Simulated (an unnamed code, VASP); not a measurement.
# HgTe in VASP and in the unnamed code

The input POSCAR:

```
HgTe
1.0
    4.6554375016      0.0000000000      0.0000000000
   -2.3277187508      4.0317271421      0.0000000000
    0.0000000000      0.0000000000     10.4231886400
Hg Te
3 3
Direct
    0.3161415300      0.3161415300      0.0000000000
    0.0000000000      0.6838584700      0.6666666667
    0.6838584700      0.0000000000      0.3333333333
    0.4855709500      0.4855709500      0.5000000000
    0.0000000000      0.5144290500      0.1666666667
    0.5144290500      0.0000000000      0.8333333333
```

The input INCAR.step1:

```
PREC = Accurate
ENCUT = 600
ISMEAR = 0
SIGMA = 0.02
LREAL = False
LASPH = True
NELM = 80
GGA = PE
ALGO = Normal
EDIFF = 1E-4
LWAVE = True
LCHARG = False
```

Contents of INCAR.step2:

```
PREC = Accurate
ENCUT = 600
EDIFF = 1E-6
ISMEAR = 0
SIGMA = 0.02
LREAL = False
LASPH = True
NELM = 80
ALGO = Normal
ISIF = 3
LWAVE = False
LCHARG = False
METAGGA = R2SCAN
LMIXTAU = True
IBRION = 2
NSW = 80
EDIFFG = -0.01
ISTART = 1
```

The input KPOINTS:

```
regular mesh
0
Gamma
  6 6 4
```

Input for the unnamed code:

```yaml
crystal:
  lattice:
    - [4.6554375016, 0.0, 0.0]
    - [-2.3277187508, 4.0317271421, 0.0]
    - [0.0, 0.0, 10.42318864]
  atoms:
    - { symbol: Hg, position: [0.31614153, 0.31614153, 0.0] }
    - { symbol: Hg, position: [0.0, 0.68385847, 0.6666666667] }
    - { symbol: Hg, position: [0.68385847, 0.0, 0.3333333333] }
    - { symbol: Te, position: [0.48557095, 0.48557095, 0.5] }
    - { symbol: Te, position: [0.0, 0.51442905, 0.1666666667] }
    - { symbol: Te, position: [0.51442905, 0.0, 0.8333333333] }
basis:
  ecutwfc: 500
kpoints:
  mp_grid: { grid: [6, 6, 4] }
hamiltonian:
  xc: r2scan
scf:
  occupations: { method: gaussian, width: 0.02 }
output:
  forces: true
  stress: true
  eigenvalues: true
relax:
  adjacent_minimum: "off"
  f_tol: 0.01
  max_steps: 60
  cell: { stress_tol: 0.05 }
```

Alike in both runs: task relaxation of cell and atoms; functional r2SCAN; k mesh 6 × 6 × 4; occupations gaussian, width 0.02 eV; no spin polarisation.

```csv
,VASP,unnamed code
version,VASP 6.6.1,unnamed code
potentials or method,"VASP PAW PBE potentials, release 64 (Hg, Te), cutoff 600 eV","scalar-relativistic, plane waves, PAW"
valence electrons in the cell,54,108
```

```tsv
	VASP	unnamed code	unnamed code less VASP
gap on the k mesh at the Fermi level, each at its own relaxed structure (eV)	0.85	0.96	+0.107
relaxed volume (Å³/atom)	32.64	32.77	+0.130
relaxed length of the cell vector where the two differ most in proportion (Å)	4.666	4.676	+0.0103
```

VASP's potentials were made for PBE, not for r2SCAN. VASP's potentials hold 54 valence electrons a cell and the unnamed code's 108, so a difference there can come from the potentials and not from the codes.

Neither program's run includes spin-orbit coupling.

How long it took:

- unnamed code: 177 s of wall time on 1 thread of an Intel Xeon 6975P-C (Granite Rapids), started by `dft run input.yaml --threads 1 --pin off --max-ram 2560MiB --backend cpu --events-out ev --progress --plain --runs-dir out`.

Each run was timed once on a host shared with other jobs, which can slow it. The unnamed code's time covers its whole relaxation, of 7 steps. The unnamed code was a development build. These times show the scale of the cost.
